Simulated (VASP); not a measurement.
# AlGaN2 (Imm2) in VASP: single point with LDA

Aim: the single point of AlGaN2 with LDA.

All numbers are computed with VASP 6.6.1; they aren't measurements. Logs are shortened: lines on timing, memory, paths and dates and some standing lists are left out, and cuts for length are marked.

## Step 1: The cell of the first run

Symmetry: Imm2, No. 44, orthorhombic system. The conventional cell has a = 3.141 Å, b = 3.141 Å, c = 17.695 Å, α = 90.00°, β = 90.00°, γ = 90.00°. Al (site symmetry mm2) has 4 N at 1.89 Å and 1 Ga at 2.21 Å within 2.5 Å. Within 2.5 Å of Al (site symmetry mm2) lie 4 N at 1.89 Å. Ga (site symmetry mm2) has 4 N at 1.95 Å within 2.6 Å. Within 2.6 Å of Ga (site symmetry mm2) lie 4 N at 1.95 Å and 1 Al at 2.21 Å. Within 2.5 Å of N (site symmetry mm2) lie 2 Al at 1.89 Å and 2 Ga at 1.95 Å and 1 N at 2.32 Å. N (site symmetry mm2) has 2 Al at 1.89 Å and 2 Ga at 1.95 Å within 2.5 Å. N (site symmetry mm2) has 2 Al at 1.89 Å and 2 Ga at 1.95 Å within 2.5 Å. N (site symmetry mm2) has 2 Al at 1.89 Å and 2 Ga at 1.95 Å and 1 N at 2.32 Å within 2.5 Å.

## Step 2: Single point, LDA (the part above a cut slid along it)

File INCAR:

```
SYSTEM = AlGaN2
PREC = Accurate
ENCUT = 600
EDIFF = 1E-6
ISMEAR = 0
SIGMA = 0.05
LREAL = .False.
LASPH = .True.
NELM = 120
ALGO = Normal
ISIF = 2
LWAVE = .False.
LCHARG = .True.
GGA = CA
LELF = .True.
LVHAR = .True.
ISYM = 0
NBANDS = 36
GGA_COMPAT = .False.
```

File KPOINTS:

```
Automatic mesh
0
Gamma
  7 7 3
  0 0 0
```

File POSCAR:

```
AlGaN2
1.0
   -3.1408770487      0.0000000000      0.0000000000
    0.0000000000     -3.1408770487      0.0000000000
   -1.5704385244      1.5704385244      8.8476758800
Al Ga N
2 2 4
Direct
    0.0922750000      0.9077250000      0.8154500000
    0.3422750000      0.6577250000      0.3154500000
   -0.2827250000      0.2827250000      0.5654500000
   -0.0327250000      0.0327250000      0.0654500000
    0.0327087975      0.4672912025      0.9345824050
    0.2827087975      0.2172912025      0.4345824050
   -0.3481587975      0.8481587975      0.6963175950
   -0.0981587975      0.5981587975      0.1963175950
```

Potentials or basis: VASP PAW LDA potentials, release 64 (Al, Ga_d, N).

On the command line:

```bash
$ cat potpaw_LDA.64/Al/POTCAR potpaw_LDA.64/Ga_d/POTCAR potpaw_LDA.64/N/POTCAR > POTCAR
$ mpirun -np 1 vasp_std > vasp.out
```

OUTCAR:

```text
SYSTEM = AlGaN2
   PREC = Accurate
   ENCUT = 600
   EDIFF = 1E-6
   ISMEAR = 0
   LREAL = .False.
   LASPH = .True.
   NELM = 120
   ISIF = 2
   GGA = CA
   ISYM = 0

 ion  position               nearest neighbor table
   1  0.092  0.908  0.815-   7 1.89   5 1.89   5 1.89   7 1.89   4 2.21   3 3.13   3 3.13   3 3.13
                             3 3.13
   2  0.342  0.658  0.315-   8 1.89   6 1.89   6 1.89   8 1.89   4 3.13   3 3.13   4 3.13   4 3.13
                             3 3.13   3 3.13   4 3.13   3 3.13
   3  0.717  0.283  0.565-   6 1.95   7 1.95   6 1.95   7 1.95   2 3.13   1 3.13   2 3.13   2 3.13
                             1 3.13   1 3.13   2 3.13   1 3.13
   4  0.967  0.033  0.065-   8 1.95   5 1.95   8 1.95   5 1.95   1 2.21   2 3.13   2 3.13   2 3.13
                             2 3.13
   5  0.033  0.467  0.935-   1 1.89   1 1.89   4 1.95   4 1.95
   6  0.283  0.217  0.435-   2 1.89   2 1.89   3 1.95   3 1.95
   7  0.652  0.848  0.696-   1 1.89   1 1.89   3 1.95   3 1.95
   8  0.902  0.598  0.196-   2 1.89   2 1.89   4 1.95   4 1.95

IMPORTANT INFORMATION: All symmetrisations will be switched off!
NOSYMM: (Re-)initialisation of all symmetry stuff for point group C_1.

----------------------------------------------------------------------------------------

                                     Primitive cell

  volume of cell :      87.2833

  direct lattice vectors                    reciprocal lattice vectors
    -3.140877049  0.000000000  0.000000000    -0.318382409  0.000000000 -0.056512016
     0.000000000 -3.140877049  0.000000000     0.000000000 -0.318382409  0.056512016
    -1.570438524  1.570438524  8.847675880     0.000000000  0.000000000  0.113024032

  length of vectors
     3.140877049  3.140877049  9.122166563     0.323358881  0.323358881  0.113024032

  position of ions in fractional coordinates (direct lattice)
     0.092275000  0.907725000  0.815450000
     0.342275000  0.657725000  0.315450000
     0.717275000  0.282725000  0.565450000
     0.967275000  0.032725000  0.065450000
     0.032708797  0.467291203  0.934582405
     0.282708797  0.217291203  0.434582405
     0.651841203  0.848158797  0.696317595
     0.901841203  0.598158797  0.196317595

  ion indices of the primitive-cell ions
   primitive index   ion index
                 1           1
                 2           2
                 3           3
                 4           4
                 5           5
                 6           6
                 7           7
                 8           8

----------------------------------------------------------------------------------------

 KPOINTS: Automatic mesh

Automatic generation of k-mesh.
 Grid dimensions read from file:
 generate k-points for:    7    7    3

 Generating k-lattice:

  Cartesian coordinates                     Fractional coordinates (reciprocal lattice)
    -0.045483201  0.000000000 -0.008073145     0.142857143  0.000000000  0.000000000
     0.000000000 -0.045483201  0.008073145     0.000000000  0.142857143  0.000000000
     0.000000000  0.000000000  0.037674677     0.000000000  0.000000000  0.333333333

  Length of vectors
     0.046194126  0.046194126  0.037674677

  Shift w.r.t. Gamma in fractional coordinates (k-lattice)
     0.000000000  0.000000000  0.000000000

 -----------------------------------------------------------------------------
|                                                                             |
|           W    W    AA    RRRRR   N    N  II  N    N   GGGG   !!!           |
|           W    W   A  A   R    R  NN   N  II  NN   N  G    G  !!!           |
|           W    W  A    A  R    R  N N  N  II  N N  N  G       !!!           |
|           W WW W  AAAAAA  RRRRR   N  N N  II  N  N N  G  GGG   !            |
|           WW  WW  A    A  R   R   N   NN  II  N   NN  G    G                |
|           W    W  A    A  R    R  N    N  II  N    N   GGGG   !!!           |
|                                                                             |
|     Your reciprocal lattice and k-lattice belong to different lattice       |
|     classes:                                                                |
|                                                                             |
|        The reciprocal lattice is body-centered tetragonal,                  |
|        whereas your k-lattice is base-centered monoclinic.                  |
|                                                                             |
|     Results are often still useful ...                                      |
|                                                                             |
 -----------------------------------------------------------------------------

 WARNING: IBZKPT: internal override: KBLOWUP is changed to .FALSE.
      ... skipping the blow-up phase ...

 Subroutine IBZKPT returns following result:
 ===========================================

 Found     74 irreducible k-points:

 Following reciprocal coordinates:
            Coordinates               Weight
  0.000000  0.000000  0.000000      1.000000
  0.142857  0.000000 -0.000000      2.000000
  0.285714  0.000000  0.000000      2.000000
  0.428571  0.000000  0.000000      2.000000
  0.000000  0.142857  0.000000      2.000000
  0.142857  0.142857  0.000000      2.000000
[... 16 lines left out ...]
 -0.428571  0.428571  0.000000      2.000000
 -0.285714  0.428571  0.000000      2.000000
 [... further k-points ...]
   k-points           NKPTS =     74   k-points in BZ     NKDIM =     74   number of bands    NBANDS=     36
   number of dos      NEDOS =    301   number of ions     NIONS =      8
   total plane-waves  NPLWV =  62720
   dimension x,y,z NGX =    28 NGY =   28 NGZ =   80
   dimension x,y,z NGXF=    56 NGYF=   56 NGZF=  160
   ions per type =               2   2   4
   NGX,Y,Z   is equivalent  to a cutoff of  14.82, 14.82, 14.58 a.u.
   NGXF,Y,Z  is equivalent  to a cutoff of  29.64, 29.64, 29.16 a.u.
 SYSTEM =  AlGaN2
   PREC   = accura    normal or accurate (medium, high low for compatibility)
   ISTART =      0    job   : 0-new  1-cont  2-samecut
   ICHARG =      2    charge: 1-file 2-atom 10-const
   ISPIN  =      1    spin polarized calculation?
   LNONCOLLINEAR =      F non collinear calculations
   LSORBIT =      F    spin-orbit coupling
   LASPH  =      T    aspherical Exc in radial PAW
   ENCUT  =  600.0 eV  44.10 Ry    6.64 a.u.   6.27  6.27 18.22*2*pi/ulx,y,z
   NELM   =    120;   NELMIN=  2; NELMDL= -5     # of ELM steps
   EDIFF  = 0.1E-05   stopping-criterion for ELM
   LREAL  =      F    real-space projection
   EDIFFG = 0.1E-04   stopping-criterion for IOM
   NSW    =      0    number of steps for IOM
   IBRION =     -1    ionic relax: 0-MD 1-quasi-New 2-CG
   NFREE  =      0    steps in history (QN), initial steepest desc. (CG)
   ISIF   =      2    stress and relaxation
   ISYM   =      0    0-nonsym 1-usesym 2-fastsym
   POTIM  = 0.5000    time-step for ionic-motion
   TEBEG  =    0.0;   TEEND  =   0.0 temperature during run
   PSTRESS=    0.0 pullay stress
   NELECT =      52.0000    total number of electrons
   NUPDOWN=      -1.0000    fix difference up-down
   EMIN   =  10.00;   EMAX   =-10.00  energy-range for DOS
   EFERMI =   0.00;   METHOD = LEGACY
   ISMEAR =     0;   SIGMA  =   0.05  broadening in eV -4-tet -1-fermi 0-gaus
   EFERMI_NEDOS =   21; number of points for ismear=-14 and -15
   IALGO  =     38    algorithm
   IMIX   =      4    mixing-type and parameters
     AMIX     =   0.40;   BMIX     =  1.00
     AMIX_MAG =   1.60;   BMIX_MAG =  1.00
  volume/ion in A,a.u.               =      10.91        73.63
  Fermi-wavevector in a.u.,A,eV,Ry     =   1.377523  2.603141 25.818009  1.897570
  Thomas-Fermi vector in A             =   2.502669
   LORBIT       =      0    0 simple, 1 ext, 2 COOP (PROOUT), +10 PAW based schemes
   GGA     = CA    functional components
   LHFCALC =     F    Hartree Fock is set to
   AEXX    =    0.0000 exact exchange contribution
   IVDW    =     0    specifies the selected vdW correction
   LEPSILON=     F    determine dielectric tensor
   LRPA    =     F    only Hartree local field effects (RPA)
 non-spin polarized calculation
 Gauss-broadening in eV      SIGMA  =   0.05
  energy-cutoff  :      600.00
  volume of cell :       87.28
 maximum number of plane-waves:      2929
 NGX is ok and might be reduce to    28
   NGX = 13   NGY = 13   NGZ = 37

 number of electron      52.0000003 magnetization

 Free energy of the ion-electron system (eV)
  ---------------------------------------------------
  ext. energy  EPLUGINS =         0.00000000
  ---------------------------------------------------
  free energy    TOTEN  =       -56.48718745 eV

  energy without entropy =      -56.48358304  energy(sigma->0) =      -56.48538524

 E-fermi :   6.0589     XC(G=0): -11.7206

 val. band max:        6.0560728475   @ k =  -0.4286   0.4286   0.0000
 cond. band min:       6.0705888019   @ k =   0.1429   0.4286   0.3333
 fundamental gap:      0.0145159544
 Fermi energy:         6.0588654347

 k-point     1 :       0.0000    0.0000    0.0000
  band No.  band energies     occupation
      1     -10.6340      2.00000
      2      -9.2648      2.00000
      3      -9.0594      2.00000
      4      -8.7576      2.00000
      5      -8.7554      2.00000
      6      -8.7122      2.00000
[... 28 lines left out ...]
     35      15.9790      0.00000
     36      16.7067      0.00000

 k-point     2 :       0.1429    0.0000   -0.0000
  band No.  band energies     occupation
      1     -10.5421      2.00000
      2      -9.1815      2.00000
      3      -8.9698      2.00000
      4      -8.7534      2.00000
      5      -8.7445      2.00000
      6      -8.7194      2.00000
[... 28 lines left out ...]
     35      16.0184      0.00000
     36      16.6180      0.00000
[... 817 lines left out ...]
     35      16.2212      0.00000
     36      16.5531      0.00000

 k-point    24 :      -0.2857    0.4286    0.0000
  band No.  band energies     occupation
      1      -9.6079      2.00000
      2      -8.9852      2.00000
      3      -8.7366      2.00000
      4      -8.6550      2.00000
      5      -8.5927      2.00000
      6      -8.5384      2.00000
[... 28 lines left out ...]
     35      15.5295      0.00000
     36      16.2438      0.00000

 [... further k-points ...]

------------------------ aborting loop because EDIFF is reached ----------------------------------------

  FORCE on cell =-STRESS in cart. coord.  units (eV):
  Direction    XX          YY          ZZ          XY          YZ          ZX
  --------------------------------------------------------------------------------------
  -------------------------------------------------------------------------------------
  Total       -0.8442120    -10.3890617     14.9717011     -0.0001666      0.0052528      0.0062440
  in kB      -15.4964078   -190.7022558    274.8214677     -0.0030577      0.0964206      0.1146151
  external PRESSURE =      22.8742680 kB  Pullay stress =       0.0000000 kB

 VOLUME and BASIS-vectors are now :
 -----------------------------------------------------------------------------
  energy-cutoff  :      600.00
  volume of cell :       87.28
      direct lattice vectors                 reciprocal lattice vectors
    -3.140877049  0.000000000  0.000000000    -0.318382409  0.000000000 -0.056512016
     0.000000000 -3.140877049  0.000000000     0.000000000 -0.318382409  0.056512016
    -1.570438524  1.570438524  8.847675880     0.000000000  0.000000000  0.113024032

 POSITION                                       TOTAL-FORCE (eV/Angst)
 -----------------------------------------------------------------------------------
     -1.57044     -1.57044      7.21484         0.001042      0.000302     -4.151581
     -1.57044     -1.57044      2.79100        -0.000174     -0.000134      0.415729
     -3.14088      0.00000      5.00292        -0.000654     -0.000862      0.013039
     -3.14088      0.00000      0.57908        -0.000244      0.000231      4.003654
     -1.57044      0.00000      8.26888         0.002246     -0.004474     -3.369540
     -1.57044      0.00000      3.84504         0.000474     -0.001406      0.176382
     -3.14088     -1.57044      6.16079        -0.000257      0.002171     -0.157759
     -3.14088     -1.57044      1.73695        -0.002433      0.004171      3.070075
 -----------------------------------------------------------------------------------
    total drift:                               -0.000275      0.000242     -0.000093

  FREE ENERGIE OF THE ION-ELECTRON SYSTEM (eV)
  ---------------------------------------------------
  free  energy   TOTEN  =       -56.4871874465 eV

  energy  without entropy=      -56.4835830391  energy(sigma->0) =      -56.48538524
```

Run time: 7 min. Hardware: 1 thread of Oxide Virtual Turin-like, shared host; peak memory 0.32 GiB.

What came out:

```yaml
Free_energy: -56.4872 eV
Pressure: 2.3 GPa
Largest_force: 4.152 eV/Å
Band_gap_on_the_k_mesh: zero (bands 26 and 27 overlap by 0.22 eV)
```

Forces on the atoms (eV/Å):
```
Al   0.001  0.000 -4.152
Al   0.000  0.000  0.416
Ga  -0.001 -0.001  0.013
Ga   0.000  0.000  4.004
N    0.002 -0.004 -3.370
N    0.000 -0.001  0.176
N    0.000  0.002 -0.158
N   -0.002  0.004  3.070
```

Caveat: the cell differs from its parent crystal (the part above a cut slid along it); the stress differs along the axes, from -19 to 27 GPa; semilocal functionals underestimate gaps, and a narrow one can read as zero; forces of over 1 eV/Å act on the atoms, so gaps and moduli don't describe the material at rest.
